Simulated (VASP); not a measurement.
# RbH2 (P6_3/mmc) in VASP: further runs

The runs below take RbH2 through single point, with PBE.

Everything below comes from runs of VASP 6.6.1. Logs are shortened: lines on timing, memory, paths and dates and some standing lists are left out, and cuts for length are marked.

**1. The cell of the first run**

The structure is hexagonal, space group P6_3/mmc (No. 194). The conventional cell has a = 5.341 Å, b = 5.341 Å, c = 9.018 Å, α = 90.00°, β = 90.00°, γ = 120.00°. Within 4.2 Å of Rb (site symmetry -6m2) lie 8 H at 3.11 to 4.13 Å. Within 1.0 Å of H (site symmetry 3m) lie 1 H at 0.77 Å.

**2. Single point, PBE**

INCAR

```
ALGO = Normal
EDIFF = 1E-6
ENCUT = 500
GGA = PE
GGA_COMPAT = False
ISIF = 2
ISMEAR = 0
LASPH = True
LCHARG = False
LREAL = False
LWAVE = False
NBANDS = 20
NELM = 120
PREC = Accurate
SIGMA = 0.1
```

KPOINTS

```
k-points
0
Gamma
  6 6 2
```

POSCAR

```
RbH2
1.0
    5.3412968458      0.0000000000      0.0000000000
   -2.6706484229      4.6256987576      0.0000000000
    0.0000000000      0.0000000000      9.0180711651
Rb H
2 4
Direct
    0.3333333333      0.6666666667      0.2500000000
    0.6666666667      0.3333333333      0.7500000000
    0.3333333333      0.6666666667      0.7074471953
    0.6666666667      0.3333333333      0.2074471953
    0.3333333333      0.6666666667      0.7925528047
    0.6666666667      0.3333333333      0.2925528047
```

Potentials or basis: VASP PAW PBE potentials, release 64 (Rb_sv, H).

Launch:

```bash
$ cat potpaw_PBE.64/Rb_sv/POTCAR potpaw_PBE.64/H/POTCAR > POTCAR
$ mpirun -np 1 vasp_std > vasp.out
```

OUTCAR:

```text
EDIFF = 1E-6
   ENCUT = 500
   GGA = PE
   ISIF = 2
   ISMEAR = 0
   LASPH = True
   LREAL = False
   NELM = 120
   PREC = Accurate

 ion  position               nearest neighbor table
   1  0.333  0.667  0.250-   4 3.11   6 3.11   4 3.11   6 3.11   4 3.11   6 3.11   2 5.46   2 5.46
                             2 5.46   2 5.46   2 5.46   2 5.46
   2  0.667  0.333  0.750-   3 3.11   5 3.11   3 3.11   5 3.11   3 3.11   5 3.11   1 5.46   1 5.46
                             1 5.46   1 5.46   1 5.46   1 5.46
   3  0.333  0.667  0.707-   5 0.77   2 3.11   2 3.11   2 3.11
   4  0.667  0.333  0.207-   6 0.77   1 3.11   1 3.11   1 3.11
   5  0.333  0.667  0.793-   3 0.77   2 3.11   2 3.11   2 3.11
   6  0.667  0.333  0.293-   4 0.77   1 3.11   1 3.11   1 3.11

  LATTYP: Found a hexagonal cell.
 ALAT       =     5.3412968458
 C/A-ratio  =     1.6883673433

  Lattice vectors:

 A1 = (   5.3412968458,   0.0000000000,   0.0000000000)
 A2 = (  -2.6706484229,   4.6256987576,   0.0000000000)
 A3 = (   0.0000000000,   0.0000000000,   9.0180711651)

Analysis of symmetry for initial positions (statically):
=====================================================================
 Subroutine PRICEL returns:
 Original cell was already a primitive cell.

 Routine SETGRP: Setting up the symmetry group for a
 hexagonal supercell.

 Subroutine GETGRP returns: Found 24 space group operations
 (whereof 12 operations were pure point group operations)
 out of a pool of 24 trial point group operations.

The static configuration has the point symmetry D_3d.
 The point group associated with its full space group is D_6h.

Analysis of symmetry for dynamics (positions and initial velocities):
=====================================================================
 Subroutine PRICEL returns:
 Original cell was already a primitive cell.

 Routine SETGRP: Setting up the symmetry group for a
 hexagonal supercell.

 Subroutine GETGRP returns: Found 24 space group operations
 (whereof 12 operations were pure point group operations)
 out of a pool of 24 trial point group operations.

The dynamic configuration has the point symmetry D_3d.
 The point group associated with its full space group is D_6h.

 Subroutine INISYM returns: Found 24 space group operations
 (whereof 12 operations are pure point group operations),
 and found     1 'primitive' translations

----------------------------------------------------------------------------------------

                                     Primitive cell

  volume of cell :     222.8116

  direct lattice vectors                    reciprocal lattice vectors
     5.341296846  0.000000000  0.000000000     0.187220450  0.108091777  0.000000000
    -2.670648423  4.625698758  0.000000000     0.000000000  0.216183555  0.000000000
     0.000000000  0.000000000  9.018071165     0.000000000  0.000000000  0.110888457

  length of vectors
     5.341296846  5.341296846  9.018071165     0.216183555  0.216183555  0.110888457

  position of ions in fractional coordinates (direct lattice)
     0.333333333  0.666666667  0.250000000
     0.666666667  0.333333333  0.750000000
     0.333333333  0.666666667  0.707447195
     0.666666667  0.333333333  0.207447195
     0.333333333  0.666666667  0.792552805
     0.666666667  0.333333333  0.292552805

  ion indices of the primitive-cell ions
   primitive index   ion index
                 1           1
                 2           2
                 3           3
                 4           4
                 5           5
                 6           6

----------------------------------------------------------------------------------------

 KPOINTS: k-points

Automatic generation of k-mesh.
 Grid dimensions read from file:
 generate k-points for:    6    6    2

 Generating k-lattice:

  Cartesian coordinates                     Fractional coordinates (reciprocal lattice)
     0.031203408  0.018015296  0.000000000     0.166666667 -0.000000000  0.000000000
     0.000000000  0.036030592  0.000000000     0.000000000  0.166666667  0.000000000
     0.000000000  0.000000000  0.055444229     0.000000000  0.000000000  0.500000000

  Length of vectors
     0.036030592  0.036030592  0.055444229

  Shift w.r.t. Gamma in fractional coordinates (k-lattice)
     0.000000000  0.000000000  0.000000000

 Subroutine IBZKPT returns following result:
 ===========================================

 Found     14 irreducible k-points:

 Following reciprocal coordinates:
            Coordinates               Weight
  0.000000  0.000000  0.000000      1.000000
  0.166667 -0.000000  0.000000      6.000000
  0.333333 -0.000000  0.000000      6.000000
  0.500000 -0.000000  0.000000      3.000000
  0.166667  0.166667  0.000000      6.000000
  0.333333  0.166667  0.000000     12.000000
  0.333333  0.333333  0.000000      2.000000
  0.000000  0.000000  0.500000      1.000000
  0.166667 -0.000000  0.500000      6.000000
  0.333333 -0.000000  0.500000      6.000000
  0.500000 -0.000000  0.500000      3.000000
  0.166667  0.166667  0.500000      6.000000
  0.333333  0.166667  0.500000     12.000000
  0.333333  0.333333  0.500000      2.000000
   k-points           NKPTS =     14   k-points in BZ     NKDIM =     14   number of bands    NBANDS=     20
   number of dos      NEDOS =    301   number of ions     NIONS =      6
   total plane-waves  NPLWV = 112000
   dimension x,y,z NGX =    40 NGY =   40 NGZ =   70
   dimension x,y,z NGXF=    80 NGYF=   80 NGZF=  140
   ions per type =               2   4
   NGX,Y,Z   is equivalent  to a cutoff of  12.45, 12.45, 12.90 a.u.
   NGXF,Y,Z  is equivalent  to a cutoff of  24.90, 24.90, 25.81 a.u.
 SYSTEM =  unknown system
   PREC   = accura    normal or accurate (medium, high low for compatibility)
   ISTART =      0    job   : 0-new  1-cont  2-samecut
   ICHARG =      2    charge: 1-file 2-atom 10-const
   ISPIN  =      1    spin polarized calculation?
   LNONCOLLINEAR =      F non collinear calculations
   LSORBIT =      F    spin-orbit coupling
   LASPH  =      T    aspherical Exc in radial PAW
   ENCUT  =  500.0 eV  36.75 Ry    6.06 a.u.   9.74  9.74 16.44*2*pi/ulx,y,z
   NELM   =    120;   NELMIN=  2; NELMDL= -5     # of ELM steps
   EDIFF  = 0.1E-05   stopping-criterion for ELM
   LREAL  =      F    real-space projection
   EDIFFG = 0.1E-04   stopping-criterion for IOM
   NSW    =      0    number of steps for IOM
   IBRION =     -1    ionic relax: 0-MD 1-quasi-New 2-CG
   NFREE  =      0    steps in history (QN), initial steepest desc. (CG)
   ISIF   =      2    stress and relaxation
   ISYM   =      2    0-nonsym 1-usesym 2-fastsym
   POTIM  = 0.5000    time-step for ionic-motion
   TEBEG  =    0.0;   TEEND  =   0.0 temperature during run
   PSTRESS=    0.0 pullay stress
   NELECT =      22.0000    total number of electrons
   NUPDOWN=      -1.0000    fix difference up-down
   EMIN   =  10.00;   EMAX   =-10.00  energy-range for DOS
   EFERMI =   0.00;   METHOD = LEGACY
   ISMEAR =     0;   SIGMA  =   0.10  broadening in eV -4-tet -1-fermi 0-gaus
   EFERMI_NEDOS =   21; number of points for ismear=-14 and -15
   IALGO  =     38    algorithm
   IMIX   =      4    mixing-type and parameters
     AMIX     =   0.40;   BMIX     =  1.00
     AMIX_MAG =   1.60;   BMIX_MAG =  1.00
  volume/ion in A,a.u.               =      37.14       250.60
  Fermi-wavevector in a.u.,A,eV,Ry     =   0.756664  1.429888  7.789888  0.572541
  Thomas-Fermi vector in A             =   1.854836
   LORBIT       =      0    0 simple, 1 ext, 2 COOP (PROOUT), +10 PAW based schemes
   GGA     = PE    functional components
   LHFCALC =     F    Hartree Fock is set to
   AEXX    =    0.0000 exact exchange contribution
   IVDW    =     0    specifies the selected vdW correction
   LEPSILON=     F    determine dielectric tensor
   LRPA    =     F    only Hartree local field effects (RPA)
 non-spin polarized calculation
 Gauss-broadening in eV      SIGMA  =   0.10
  energy-cutoff  :      500.00
  volume of cell :      222.81
 maximum number of plane-waves:      5673
 NGX is ok and might be reduce to    40

 number of electron      22.0000000 magnetization

 Free energy of the ion-electron system (eV)
  ---------------------------------------------------
  ext. energy  EPLUGINS =         0.00000000
  ---------------------------------------------------
  free energy    TOTEN  =       -14.75085456 eV

  energy without entropy =      -14.72786251  energy(sigma->0) =      -14.73935854

 E-fermi :  -0.0494     XC(G=0):  -5.4893

 val. band max:       -0.2055933155   @ k =   0.1667  -0.0000   0.0000
 cond. band min:      -0.0279151414   @ k =   0.5000  -0.0000   0.5000
 fundamental gap:      0.1776781741
 Fermi energy:        -0.0493797854

 k-point     1 :       0.0000    0.0000    0.0000
  band No.  band energies     occupation
      1     -29.1149      2.00000
      2     -29.1137      2.00000
      3     -13.2030      2.00000
      4     -13.2030      2.00000
      5     -13.1975      2.00000
      6     -13.1975      2.00000
[... 12 lines left out ...]
     19       3.2399      0.00000
     20       3.9317      0.00000

 k-point     2 :       0.1667   -0.0000    0.0000
  band No.  band energies     occupation
      1     -29.1144      2.00000
      2     -29.1134      2.00000
      3     -13.2231      2.00000
      4     -13.2178      2.00000
      5     -13.2062      2.00000
      6     -13.1996      2.00000
[... 12 lines left out ...]
     19       3.5944      0.00000
     20       3.9584      0.00000

 k-point     3 :       0.3333   -0.0000    0.0000
  band No.  band energies     occupation
      1     -29.1136      2.00000
      2     -29.1129      2.00000
      3     -13.2625      2.00000
      4     -13.2572      2.00000
      5     -13.2124      2.00000
      6     -13.2042      2.00000
[... 12 lines left out ...]
     19       3.6477      0.00000
     20       3.8704      0.00000

 k-point     4 :       0.5000   -0.0000    0.0000
  band No.  band energies     occupation
      1     -29.1131      2.00000
      2     -29.1127      2.00000
      3     -13.2820      2.00000
      4     -13.2763      2.00000
      5     -13.2155      2.00000
      6     -13.2065      2.00000
[... 12 lines left out ...]
     19       3.5282      0.00000
     20       3.9886      0.00000

 k-point     5 :       0.1667    0.1667    0.0000
  band No.  band energies     occupation
      1     -29.1138      2.00000
      2     -29.1130      2.00000
      3     -13.2490      2.00000
      4     -13.2459      2.00000
      5     -13.2134      2.00000
      6     -13.2060      2.00000
[... 12 lines left out ...]
     19       3.8121      0.00000
     20       4.4959      0.00000
[... 123 lines left out ...]
      6     -13.2110      2.00000
[... 12 lines left out ...]
     19       4.2404      0.00000
     20       4.2404      0.00000

 k-point    12 :       0.1667    0.1667    0.5000
  band No.  band energies     occupation
      1     -29.1134      2.00000
      2     -29.1134      2.00000
      3     -13.2487      2.00000
      4     -13.2487      2.00000
      5     -13.2098      2.00000
      6     -13.2098      2.00000
[... 12 lines left out ...]
     19       4.0286      0.00000
     20       4.0286      0.00000

 k-point    13 :       0.3333    0.1667    0.5000
  band No.  band energies     occupation
      1     -29.1129      2.00000
      2     -29.1129      2.00000
      3     -13.2735      2.00000
      4     -13.2735      2.00000
      5     -13.2184      2.00000
      6     -13.2184      2.00000
[... 12 lines left out ...]
     19       3.9183      0.00000
     20       3.9183      0.00000

 k-point    14 :       0.3333    0.3333    0.5000
  band No.  band energies     occupation
      1     -29.1128      2.00000
      2     -29.1128      2.00000
      3     -13.2740      2.00000
      4     -13.2740      2.00000
      5     -13.2292      2.00000
      6     -13.2292      2.00000
[... 12 lines left out ...]
     19       3.2781      0.00000
     20       3.2781      0.00000

------------------------ aborting loop because EDIFF is reached ----------------------------------------

  FORCE on cell =-STRESS in cart. coord.  units (eV):
  Direction    XX          YY          ZZ          XY          YZ          ZX
  --------------------------------------------------------------------------------------
  -------------------------------------------------------------------------------------
  Total        0.1215190      0.1215190     -0.1466325      0.0000000     -0.0000000      0.0000000
  in kB        0.8738103      0.8738103     -1.0543945      0.0000000     -0.0000000      0.0000000
  external PRESSURE =       0.2310754 kB  Pullay stress =       0.0000000 kB

 VOLUME and BASIS-vectors are now :
 -----------------------------------------------------------------------------
  energy-cutoff  :      500.00
  volume of cell :      222.81
      direct lattice vectors                 reciprocal lattice vectors
     5.341296846  0.000000000  0.000000000     0.187220450  0.108091777  0.000000000
    -2.670648423  4.625698758  0.000000000     0.000000000  0.216183555  0.000000000
     0.000000000  0.000000000  9.018071165     0.000000000  0.000000000  0.110888457

 POSITION                                       TOTAL-FORCE (eV/Angst)
 -----------------------------------------------------------------------------------
     -0.00000      3.08380      2.25452        -0.000000      0.000000     -0.000000
      2.67065      1.54190      6.76355         0.000000     -0.000000     -0.000000
     -0.00000      3.08380      6.37981         0.000000      0.000000      0.022456
      2.67065      1.54190      1.87077         0.000000     -0.000000      0.022456
     -0.00000      3.08380      7.14730         0.000000      0.000000     -0.022456
      2.67065      1.54190      2.63826         0.000000     -0.000000     -0.022456
 -----------------------------------------------------------------------------------
    total drift:                               -0.000000      0.000000     -0.000000

  FREE ENERGIE OF THE ION-ELECTRON SYSTEM (eV)
  ---------------------------------------------------
  free  energy   TOTEN  =       -14.7508545607 eV

  energy  without entropy=      -14.7278625130  energy(sigma->0) =      -14.73935854
```

Wall time 54 s (1 thread of Intel Xeon (Emerald Rapids), shared host); peak memory 0.33 GiB.

What came out:

```
Free energy            : -14.7509 eV
Pressure               : 0.0 GPa
Largest force          : 0.022 eV/Å
Band gap on the k mesh : zero (bands 11 and 12 overlap by 1.07 eV)
```

Forces on the atoms (eV/Å):
```
Rb   0.000  0.000  0.000
Rb   0.000  0.000  0.000
H    0.000  0.000  0.022
H    0.000  0.000  0.022
H    0.000  0.000 -0.022
H    0.000  0.000 -0.022
```

**3. Single point, PBE**

This run uses another cell than the first one, of 38.80 Å³/atom.

INCAR

```
  ALGO = Normal
  EDIFF = 1E-6
  ENCUT = 500
  GGA = PE
  GGA_COMPAT = False
  ISIF = 2
  ISMEAR = 0
  LASPH = True
  LCHARG = True
  LELF = True
  LREAL = False
  LVHAR = True
  LWAVE = False
  NBANDS = 20
  NELM = 120
  PREC = Accurate
  SIGMA = 0.1
```

KPOINTS

```
k-points
0
Gamma
  6 6 4
```

POSCAR

```
RbH2
1.0
    5.4350696605      0.0000000000      0.0000000000
   -2.7175348303      4.7069083974      0.0000000000
    0.0000000000      0.0000000000      9.0996771437
Rb H
2 4
Direct
    0.3333333333      0.6666666667      0.2500000000
    0.6666666667      0.3333333333      0.7500000000
    0.3333333333      0.6666666667      0.7079883559
    0.6666666667      0.3333333333      0.2079883559
    0.3333333333      0.6666666667      0.7920116441
    0.6666666667      0.3333333333      0.2920116441
```

Potentials or basis: VASP PAW PBE potentials, release 64 (Rb_sv, H).

Launch:

```bash
$ cat potpaw_PBE.64/Rb_sv/POTCAR potpaw_PBE.64/H/POTCAR > POTCAR
$ mpirun -np 1 vasp_std > vasp.out
```

Run time: 2.8 min. Hardware: 1 thread of Intel Xeon (Emerald Rapids), shared host; peak memory 0.35 GiB.

Results (log left out):

```yaml
Free_energy: -14.7434 eV
Pressure: 0.0 GPa
Largest_force: 0.036 eV/Å
Band_gap_on_the_k_mesh: zero (bands 11 and 12 overlap by 1.12 eV)
```

Forces on the atoms (eV/Å):
```
Rb   0.000  0.000  0.000
Rb   0.000  0.000  0.000
H    0.000  0.000 -0.036
H    0.000  0.000 -0.036
H    0.000  0.000  0.036
H    0.000  0.000  0.036
```

Levels at points of the mesh, in eV from the Fermi level:
```csv
k point,band 9,band 10,band 11,band 12,band 13,band 14
"(0.00, 0.00, 0.00)",-8.83,-8.78,-0.65,-0.24,1.71,2.74
"(0.50, 0.00, 0.00)",-8.70,-8.68,0.12,0.75,0.77,0.79
"(0.00, 0.00, 0.50)",-8.81,-8.81,-0.51,-0.51,2.13,2.13
"(0.50, 0.00, 0.50)",-8.69,-8.69,0.03,0.03,1.28,1.28
```

The gap in the log of VASP goes by the Fermi energy; the results here count the filled bands.